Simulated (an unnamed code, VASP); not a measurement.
**Al16O23: VASP beside the unnamed code**

```
Al O
1.0
     2.40394    1.38792    4.37421
    -4.80788    2.77583    8.74841
     0.00000   -5.55167    8.74841
Al O
16 23
Cartesian
  0.0114 0.0070 8.5258
  -0.0272 -0.0715 11.2415
  0.0005 0.0034 1.9472
  0.0049 0.0221 4.6328
  -0.0362 -2.7057 12.8266
  0.0093 -2.7816 15.5457
  0.0049 -2.7693 6.3252
  0.0043 -2.7773 9.0038
  -2.3999 1.3899 12.8860
  -2.4052 1.3946 15.5667
  -2.3967 1.3630 6.3233
  -2.3988 1.3886 9.0013
  -2.4022 -1.3927 17.2590
  -2.3995 -1.3888 19.9404
  -2.4154 -1.3846 10.6851
  -2.4174 -1.3964 13.3870
  0.9390 -1.3853 5.4736
  1.6789 0.1190 7.6651
  -1.6617 -0.1204 5.4749
  0.7397 1.5167 5.4742
  -0.7217 -1.5030 7.6697
  -0.9283 1.3862 7.6641
  0.9382 -4.1647 9.8487
  1.6778 -2.6561 12.0356
  -1.6600 -2.8691 9.8591
  0.7419 -1.2815 9.8545
  -0.7330 -4.2668 12.0306
  -1.4713 -0.0072 9.8511
  -0.7355 1.4877 12.0402
  -4.0642 1.2713 9.8563
  -1.6613 2.8891 9.8479
  -3.1173 -0.1264 12.0385
  -3.3295 2.7776 12.0388
  -1.4741 -2.7675 14.2271
  -0.7134 -1.2681 16.4080
  -4.0732 -1.5009 14.2248
  -1.6669 0.1066 14.2135
  -3.1354 -2.8960 16.4120
  -3.3219 -0.0030 16.4074
```

Alike in both runs: task single point; functional PBE; k mesh 1 × 1 × 1; occupations fermi-dirac, width 0.01 eV; no spin polarisation.

|  | VASP | unnamed code |
| --- | --- | --- |
| version | VASP 6.6.1 | unnamed code |
| potentials or method | VASP PAW PBE potentials, release 64 (Al, O) | plane-wave PAW DFT |
| plane-wave cutoff (eV) | 520 | 420 |
| valence electrons in the cell | 186 | 186 |

The unnamed code gave:

* gap on the k mesh at the Fermi level (eV): 4.48
* rms of the force components (eV/Å): 0.270

Q: What did VASP give for the same quantities?

A: gap on the k mesh at the Fermi level (eV): 4.49; rms of the force components (eV/Å): 0.272.

With one functional, cell and mesh, what is left measures potentials, basis and numerics.

The k mesh is coarse, so the values compare programs but aren't converged.

Time and hardware:

- unnamed code: 1.9 s of wall time on 1 NVIDIA H100 GPU, with 2 threads of an AMD EPYC 7R13 (Zen 3).

Each time is that of a single run on a shared host, so it is rough. A time includes anything else that the run computed. The unnamed code was a development build. These times show the scale of the cost.
